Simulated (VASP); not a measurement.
# AlP in VASP: further runs

Runs on AlP. Level: PBE+D3(BJ). Tasks: single point.

Program: VASP 6.6.1. These are calculated values, not measurements. Logs are shortened: lines on timing, memory, paths and dates and some standing lists are left out, and cuts for length are marked.

## 1. The cell of the first run

The cell holds a slab with vacuum, 4 atoms: a = 3.926 Å, b = 3.926 Å, c = 17.518 Å, α = 90.00°, β = 90.00°, γ = 120.00°.

## 2. Single point, PBE+D3(BJ) (layers slid over each other)

Contents of INCAR:

```
PREC     = Accurate       # precision mode
ENCUT    = 400            # plane-wave cutoff, eV
EDIFF    = 1E-6           # SCF threshold, eV
ISMEAR   = 0              # smearing method
SIGMA    = 0.05           # smearing width, eV
LREAL    = False          # projectors in reciprocal space
LASPH    = True           # aspherical terms in the spheres
NELM     = 120            # most SCF steps
ALGO     = Normal         # electronic algorithm
ISIF     = 2              # what is computed and relaxed
LWAVE    = False          # write WAVECAR
LCHARG   = False          # write CHGCAR
LDIPOL   = True         
IDIPOL   = 3            
DIPOL    = 0.5 0.5 0.374
GGA      = PE             # functional
IVDW     = 12             # dispersion correction
NBANDS   = 16             # bands
GGA_COMPAT= False        
NELMDL   = -8
```

Contents of KPOINTS:

```
Automatic mesh
0
Gamma
  9 9 1
```

Contents of POSCAR:

```
AlP
1.0
    3.9263056458      0.0000000000      0.0000000000
   -1.9631528229      3.4002804323      0.0000000000
    0.0000000000      0.0000000000     17.5175017991
Al P
2 2
Direct
    0.3333333333      0.6666666667      0.2573854966
    0.6666666667      0.8333333333      0.4919366870
    0.6666666667      0.3333333333      0.2568859448
    0.3333333333      1.1666666667      0.4914371352
```

Potentials or basis: VASP PAW PBE potentials, release 64 (Al, P).

Run with:

```
> cat potpaw_PBE.64/Al/POTCAR potpaw_PBE.64/P/POTCAR > POTCAR
> mpirun -np 1 vasp_std > vasp.out
```

OUTCAR:

```text
PREC = Accurate
   ENCUT = 400
   EDIFF = 1E-6
   ISMEAR = 0
   LREAL = False
   LASPH = True
   NELM = 120
   ISIF = 2
   GGA = PE
   IVDW = 12
   NELMDL = -8
 IVDW          = 12

 ion  position               nearest neighbor table
   1  0.333  0.667  0.257-   3 2.27   3 2.27   3 2.27
   2  0.667  0.833  0.492-   4 2.27   4 2.27   4 2.27
   3  0.667  0.333  0.257-   1 2.27   1 2.27   1 2.27
   4  0.333  0.167  0.491-   2 2.27   2 2.27   2 2.27

  LATTYP: Found a hexagonal cell.
 ALAT       =     3.9263056458
 C/A-ratio  =     4.4615736469

  Lattice vectors:

 A1 = (   3.9263056458,   0.0000000000,   0.0000000000)
 A2 = (  -1.9631528229,   3.4002804323,   0.0000000000)
 A3 = (   0.0000000000,   0.0000000000,  17.5175017991)

Analysis of symmetry for initial positions (statically):
=====================================================================
 Subroutine PRICEL returns:
 Original cell was already a primitive cell.

 Routine SETGRP: Setting up the symmetry group for a
 hexagonal supercell.

 Subroutine GETGRP returns: Found  2 space group operations
 (whereof  2 operations were pure point group operations)
 out of a pool of 24 trial point group operations.

The static configuration has the point symmetry C_1h.

Analysis of symmetry for dynamics (positions and initial velocities):
=====================================================================
 Subroutine PRICEL returns:
 Original cell was already a primitive cell.

 Routine SETGRP: Setting up the symmetry group for a
 hexagonal supercell.

 Subroutine GETGRP returns: Found  2 space group operations
 (whereof  2 operations were pure point group operations)
 out of a pool of 24 trial point group operations.

The dynamic configuration has the point symmetry C_1h.

 Subroutine INISYM returns: Found  2 space group operations
 (whereof  2 operations are pure point group operations),
 and found     1 'primitive' translations

----------------------------------------------------------------------------------------

                                     Primitive cell

  volume of cell :     233.8681

  direct lattice vectors                    reciprocal lattice vectors
     3.926305646  0.000000000  0.000000000     0.254692347  0.147046695  0.000000000
    -1.963152823  3.400280432  0.000000000     0.000000000  0.294093390  0.000000000
     0.000000000  0.000000000 17.517501799     0.000000000  0.000000000  0.057085766

  length of vectors
     3.926305646  3.926305646 17.517501799     0.294093390  0.294093390  0.057085766

  position of ions in fractional coordinates (direct lattice)
     0.333333333  0.666666667  0.257385497
     0.666666667  0.833333333  0.491936687
     0.666666667  0.333333333  0.256885945
     0.333333333  0.166666667  0.491437135

  ion indices of the primitive-cell ions
   primitive index   ion index
                 1           1
                 2           2
                 3           3
                 4           4

----------------------------------------------------------------------------------------

 KPOINTS: Automatic mesh

Automatic generation of k-mesh.
 Grid dimensions read from file:
 generate k-points for:    9    9    1

 Generating k-lattice:

  Cartesian coordinates                     Fractional coordinates (reciprocal lattice)
     0.028299150  0.016338522  0.000000000     0.111111111  0.000000000  0.000000000
     0.000000000  0.032677043  0.000000000     0.000000000  0.111111111  0.000000000
     0.000000000  0.000000000  0.057085766     0.000000000  0.000000000  1.000000000

  Length of vectors
     0.032677043  0.032677043  0.057085766

  Shift w.r.t. Gamma in fractional coordinates (k-lattice)
     0.000000000  0.000000000  0.000000000

 Subroutine IBZKPT returns following result:
 ===========================================

 Found     25 irreducible k-points:

 Following reciprocal coordinates:
            Coordinates               Weight
  0.000000  0.000000  0.000000      1.000000
  0.111111 -0.000000  0.000000      2.000000
  0.000000  0.111111  0.000000      4.000000
  0.222222 -0.000000  0.000000      2.000000
  0.000000  0.222222  0.000000      4.000000
  0.333333 -0.000000  0.000000      2.000000
[... 16 lines left out ...]
 -0.222222 -0.444444  0.000000      4.000000
  0.444444  0.333333  0.000000      4.000000
   k-points           NKPTS =     25   k-points in BZ     NKDIM =     25   number of bands    NBANDS=     16
   number of dos      NEDOS =    301   number of ions     NIONS =      4
   total plane-waves  NPLWV =  94080
   dimension x,y,z NGX =    28 NGY =   28 NGZ =  120
   dimension x,y,z NGXF=    56 NGYF=   56 NGZF=  240
   ions per type =               2   2
   NGX,Y,Z   is equivalent  to a cutoff of  11.86, 11.86, 11.39 a.u.
   NGXF,Y,Z  is equivalent  to a cutoff of  23.71, 23.71, 22.78 a.u.
 SYSTEM =  unknown system
   PREC   = accura    normal or accurate (medium, high low for compatibility)
   ISTART =      0    job   : 0-new  1-cont  2-samecut
   ICHARG =      2    charge: 1-file 2-atom 10-const
   ISPIN  =      1    spin polarized calculation?
   LNONCOLLINEAR =      F non collinear calculations
   LSORBIT =      F    spin-orbit coupling
   LASPH  =      T    aspherical Exc in radial PAW
   ENCUT  =  400.0 eV  29.40 Ry    5.42 a.u.   6.40  6.40 28.57*2*pi/ulx,y,z
   NELM   =    120;   NELMIN=  2; NELMDL= -8     # of ELM steps
   EDIFF  = 0.1E-05   stopping-criterion for ELM
   LREAL  =      F    real-space projection
   EDIFFG = 0.1E-04   stopping-criterion for IOM
   NSW    =      0    number of steps for IOM
   IBRION =     -1    ionic relax: 0-MD 1-quasi-New 2-CG
   NFREE  =      0    steps in history (QN), initial steepest desc. (CG)
   ISIF   =      2    stress and relaxation
   ISYM   =      2    0-nonsym 1-usesym 2-fastsym
   POTIM  = 0.5000    time-step for ionic-motion
   TEBEG  =    0.0;   TEEND  =   0.0 temperature during run
   PSTRESS=    0.0 pullay stress
   NELECT =      16.0000    total number of electrons
   NUPDOWN=      -1.0000    fix difference up-down
   EMIN   =  10.00;   EMAX   =-10.00  energy-range for DOS
   EFERMI =   0.00;   METHOD = LEGACY
   ISMEAR =     0;   SIGMA  =   0.05  broadening in eV -4-tet -1-fermi 0-gaus
   EFERMI_NEDOS =   21; number of points for ismear=-14 and -15
   IALGO  =     38    algorithm
   IMIX   =      4    mixing-type and parameters
     AMIX     =   0.40;   BMIX     =  1.00
     AMIX_MAG =   1.60;   BMIX_MAG =  1.00
  volume/ion in A,a.u.               =      58.47       394.55
  Fermi-wavevector in a.u.,A,eV,Ry     =   0.669563  1.265290  6.099682  0.448314
  Thomas-Fermi vector in A             =   1.744815
   LORBIT       =      0    0 simple, 1 ext, 2 COOP (PROOUT), +10 PAW based schemes
   GGA     = PE    functional components
   LHFCALC =     F    Hartree Fock is set to
   AEXX    =    0.0000 exact exchange contribution
   IVDW    =    12    specifies the selected vdW correction
   LEPSILON=     F    determine dielectric tensor
   LRPA    =     F    only Hartree local field effects (RPA)
 non-spin polarized calculation
 Gauss-broadening in eV      SIGMA  =   0.05
  energy-cutoff  :      400.00
  volume of cell :      233.87
 maximum number of plane-waves:      4281
 NGX is ok and might be reduce to    28
   NGX = 13   NGY = 13   NGZ = 57

 number of electron      15.9999998 magnetization

 dipolmoment           0.000000      0.000000     -0.003306 electrons x Angstroem

 Free energy of the ion-electron system (eV)
  ---------------------------------------------------
  ext. energy  EPLUGINS =         0.00000000
  ---------------------------------------------------
  free energy    TOTEN  =       -18.64583261 eV

  energy without entropy =      -18.64583261  energy(sigma->0) =      -18.64583261

 E-fermi :  -1.4346     XC(G=0):  -4.1908

 val. band max:       -1.6536678562   @ k =   0.3333   0.3333   0.0000
 cond. band min:       0.2181100730   @ k =  -0.1111  -0.4444   0.0000
 fundamental gap:      1.8717779292
 Fermi energy:        -1.4346178902

 k-point     1 :       0.0000    0.0000    0.0000
  band No.  band energies     occupation
      1     -12.5596      2.00000
      2     -12.4298      2.00000
      3      -4.3004      2.00000
      4      -3.2759      2.00000
      5      -2.8513      2.00000
      6      -2.8252      2.00000
[... 8 lines left out ...]
     15       2.7603      0.00000
     16       3.0564      0.00000

 k-point     2 :       0.1111   -0.0000    0.0000
  band No.  band energies     occupation
      1     -12.4478      2.00000
      2     -12.3202      2.00000
      3      -4.1807      2.00000
      4      -3.6101      2.00000
      5      -3.5491      2.00000
      6      -3.1431      2.00000
[... 8 lines left out ...]
     15       3.1828      0.00000
     16       3.1879      0.00000

 k-point     3 :       0.0000    0.1111    0.0000
  band No.  band energies     occupation
      1     -12.4476      2.00000
      2     -12.3201      2.00000
      3      -4.1807      2.00000
      4      -3.6239      2.00000
      5      -3.5494      2.00000
      6      -3.1481      2.00000
[... 8 lines left out ...]
     15       3.1300      0.00000
     16       3.2361      0.00000

 k-point     4 :       0.2222   -0.0000    0.0000
  band No.  band energies     occupation
      1     -12.1304      2.00000
      2     -12.0099      2.00000
      3      -4.9838      2.00000
      4      -4.9318      2.00000
      5      -3.7902      2.00000
      6      -3.3500      2.00000
[... 8 lines left out ...]
     15       3.9738      0.00000
     16       4.2279      0.00000
[... 324 lines left out ...]
 k-point    22 :       0.3333    0.2222    0.0000
  band No.  band energies     occupation
      1     -11.1167      2.00000
      2     -11.0431      2.00000
      3      -6.9311      2.00000
      4      -6.8984      2.00000
      5      -5.0260      2.00000
      6      -4.9667      2.00000
[... 8 lines left out ...]
     15       4.5928      0.00000
     16       4.9054      0.00000

 k-point    23 :      -0.2222   -0.4444    0.0000
  band No.  band energies     occupation
      1     -11.1169      2.00000
      2     -11.0388      2.00000
      3      -7.0117      2.00000
      4      -6.8339      2.00000
      5      -5.0360      2.00000
      6      -4.9478      2.00000
[... 8 lines left out ...]
     15       4.5337      0.00000
     16       5.0474      0.00000

 k-point    24 :       0.4444    0.3333    0.0000
  band No.  band energies     occupation
      1     -11.1167      2.00000
      2     -11.0407      2.00000
      3      -6.9880      2.00000
      4      -6.8512      2.00000
      5      -5.0299      2.00000
      6      -4.9576      2.00000
[... 8 lines left out ...]
     15       4.3787      0.00000
     16       5.1242      0.00000

 [... further k-points ...]

------------------------ aborting loop because EDIFF is reached ----------------------------------------

 vacuum level on the upper side and lower side of the slab       (xc-potential included)        -0.152        -0.101

 Edisp (eV)   -0.67383

 E8    (eV) :    -0.2862

  FORCE on cell =-STRESS in cart. coord.  units (eV):
  Direction    XX          YY          ZZ          XY          YZ          ZX
  --------------------------------------------------------------------------------------
  -------------------------------------------------------------------------------------
  Total      -0.18837    -0.23712    -0.21750     0.04222    -0.09647    -0.16709
  in kB      -1.29050    -1.62445    -1.49002     0.28921    -0.66089    -1.14469
  external pressure =       -1.47 kB  Pullay stress =        0.00 kB

 VOLUME and BASIS-vectors are now :
 -----------------------------------------------------------------------------
  energy-cutoff  :      400.00
  volume of cell :      233.87
      direct lattice vectors                 reciprocal lattice vectors
     3.926305646  0.000000000  0.000000000     0.254692347  0.147046695  0.000000000
    -1.963152823  3.400280432  0.000000000     0.000000000  0.294093390  0.000000000
     0.000000000  0.000000000 17.517501799     0.000000000  0.000000000  0.057085766

 POSITION                                       TOTAL-FORCE (eV/Angst)
 -----------------------------------------------------------------------------------
     -0.00000      2.26685      4.50875        -0.035978     -0.020772      0.049491
      0.98158      2.83357      8.61750         0.036114      0.020851     -0.049698
      1.96315      1.13343      4.50000         0.076653      0.044255     -0.001525
      0.98158      0.56671      8.60875        -0.076789     -0.044334      0.001731
 -----------------------------------------------------------------------------------
    total drift:                               -0.000002     -0.000001     -0.000184

  FREE ENERGIE OF THE ION-ELECTRON SYSTEM (eV)
  ---------------------------------------------------
  free  energy   TOTEN  =       -19.3196614608 eV

  energy  without entropy=      -19.3196614608  energy(sigma->0) =      -19.31966146

 vacuum level on the upper side and lower side of the slab         3.357         3.412
```

Wall time 1.8 min (1 thread of Intel Xeon 8481C, shared host); peak memory 0.31 GiB.

What came out:

| Property | Result |
| --- | --- |
| Free energy | -19.3197 eV |
| Largest force | 0.089 eV/Å |
| Band gap on the k mesh | 1.87 eV (least direct gap 1.94 eV) |
| Dispersion energy per atom | -0.168 eV |

Forces on the atoms (eV/Å):
```
Al  -0.036 -0.021  0.049
Al   0.036  0.021 -0.050
P    0.077  0.044 -0.002
P   -0.077 -0.044  0.002
```

Caveat: the cell differs from its parent crystal (layers slid over each other).

## 3. Single point, PBE+D3(BJ) (layers slid over each other)

Contents of INCAR:

```
SYSTEM = AlP
PREC = Accurate
ENCUT = 400
EDIFF = 1E-6
ISMEAR = 0
SIGMA = 0.05
LREAL = .FALSE.
LASPH = .TRUE.
NELM = 120
ALGO = Normal
ISIF = 2
LWAVE = .FALSE.
LCHARG = .FALSE.
LDIPOL = .TRUE.
IDIPOL = 3
DIPOL = 0.5 0.5 0.374
GGA = PE
IVDW = 12
NBANDS = 16
GGA_COMPAT = .FALSE.
NELMDL = -8
```

Contents of KPOINTS:

```
Automatic mesh
0
G
  9 9 1
  0 0 0
```

Contents of POSCAR:

```
AlP
1.0
    3.9263056458      0.0000000000      0.0000000000
   -1.9631528229      3.4002804323      0.0000000000
    0.0000000000      0.0000000000     17.5175017991
Al P
2 2
Direct
    0.3333333333      0.6666666667      0.2573854966
    0.3333333333      1.1666666667      0.4919366870
    0.6666666667      0.3333333333      0.2568859448
    0.0000000000      1.5000000000      0.4914371352
```

Potentials or basis: VASP PAW PBE potentials, release 64 (Al, P).

Run with:

```
> cat potpaw_PBE.64/Al/POTCAR potpaw_PBE.64/P/POTCAR > POTCAR
> mpirun -np 1 vasp_std > vasp.out
```

Wall time 1.8 min (1 thread of Intel Xeon 8481C, shared host); peak memory 0.3 GiB.

Results (log left out):

- Free energy: -19.3450 eV
- Largest force: 0.109 eV/Å
- Band gap on the k mesh: 2.00 eV (least direct gap 2.09 eV)
- Dispersion energy per atom: -0.168 eV

Forces on the atoms (eV/Å):
```
Al   0.007  0.004  0.097
Al  -0.008 -0.005 -0.097
P   -0.094 -0.054  0.000
P    0.094  0.054  0.000
```

Levels at points of the mesh, in eV from the valence-band top:
| k point | band 6 | band 7 | band 8 | band 9 | band 10 | band 11 |
| --- | --- | --- | --- | --- | --- | --- |
| (0.00, 0.00, 0.00) | -1.14 | -1.12 | -1.11 | 2.05 | 2.48 | 4.29 |

Caveat: the cell differs from its parent crystal (layers slid over each other).
